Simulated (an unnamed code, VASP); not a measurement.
## B2SbI3: VASP beside the unnamed code

INCAR

```
SYSTEM = B2SbI3
PREC = Accurate ; ENCUT = 600
EDIFF = 1E-7 ; ISMEAR = 0
SIGMA = 0.1 ; LREAL = .False.
LASPH = .True. ; NELM = 60
ALGO = Normal ; ISIF = 3
LWAVE = .False. ; LCHARG = .False.
GGA = PE ; IBRION = 2
NSW = 100 ; EDIFFG = -0.01
```

KPOINTS

```
regular mesh
0
Gamma
  10 10 4
  0 0 0
```

The input POSCAR:

```
B2SbI3
1.0
    3.5345107043      0.0000000000      0.0000000000
    0.0000000000      3.5345107043      0.0000000000
    0.0000000000      0.0000000000     14.3342242620
B Sb I
2 1 3
Direct
    0.0000000000      0.0000000000      0.1229439493
    0.5000000000      0.5000000000      0.6472794414
    0.5000000000      0.5000000000      0.0621844733
    0.0000000000      0.0000000000      0.5954399916
    0.0000000000      0.0000000000      0.2746489914
    0.5000000000      0.5000000000      0.7975021129
```

Input for the unnamed code:

```yaml
crystal:
  lattice:
    - [3.5345107043, 0.0, 0.0]
    - [0.0, 3.5345107043, 0.0]
    - [0.0, 0.0, 14.334224262]
  atoms:
    - { symbol: B, position: [0.0, 0.0, 0.1229439493] }
    - { symbol: B, position: [0.5, 0.5, 0.6472794414] }
    - { symbol: Sb, position: [0.5, 0.5, 0.0621844733] }
    - { symbol: I, position: [0.0, 0.0, 0.5954399916] }
    - { symbol: I, position: [0.0, 0.0, 0.2746489914] }
    - { symbol: I, position: [0.5, 0.5, 0.7975021129] }
basis:
  ecutwfc: 420
kpoints:
  mp_grid: { grid: [10, 10, 4] }
hamiltonian:
  xc: pbe
scf:
  occupations: { method: gaussian, width: 0.1 }
output:
  forces: true
  stress: true
  eigenvalues: true
  write_density: true
  write_potential: true
  elf: true
  volumetric_format: npy
relax:
  adjacent_minimum: "off"
  f_tol: 0.01
  max_steps: 80
  cell: { stress_tol: 0.05 }
```

Change from the starting cell: species swapped into the Zr3TiCu2 type (P4mm, No. 99).

Alike in both runs: task relaxation of cell and atoms; functional PBE; k mesh 10 × 10 × 4; occupations gaussian, width 0.1 eV; no spin polarisation.

|  | VASP | unnamed code |
| --- | --- | --- |
| version | VASP 6.6.1 | unnamed code |
| potentials or method | VASP PAW PBE potentials, release 64 (B, Sb, I) | scalar-relativistic, plane waves, PAW |
| plane-wave cutoff (eV) | 600 | 420 |
| valence electrons in the cell | 32 | 72 |

```csv
,VASP,unnamed code,unnamed code less VASP
"gap on the k mesh at the Fermi level, each at its own relaxed structure (eV)",none,none,-
relaxed volume (Å³/atom),30.14,30.17,+0.027
relaxed length of the cell vector where the two differ most in proportion (Å),14.559,14.565,+0.0057
```

A gap of «none» marks a metal or a gap that the smearing closes. VASP's potentials hold 32 valence electrons a cell and the unnamed code's 72, so a difference there can come from the potentials and not from the codes.

Spin-orbit coupling is off throughout.

How long it took:

|  | VASP | unnamed code |
| --- | --- | --- |
| wall time | not given | 7.6 min |
| run on | 1 core | 1 thread |
| processor | Intel Xeon 8259CL | Intel Xeon at 2.7 GHz |
| launch command | `mpirun -np 1 vasp_std > vasp.out` | `dft run input.yaml --threads 1 --pin off --max-ram 2560MiB --backend cpu --events-out ev --progress --plain --runs-dir out` |

Each run was timed once on a host shared with other jobs, which can slow it. The unnamed code's time covers its whole relaxation, of 9 steps. The unnamed code was a development build.
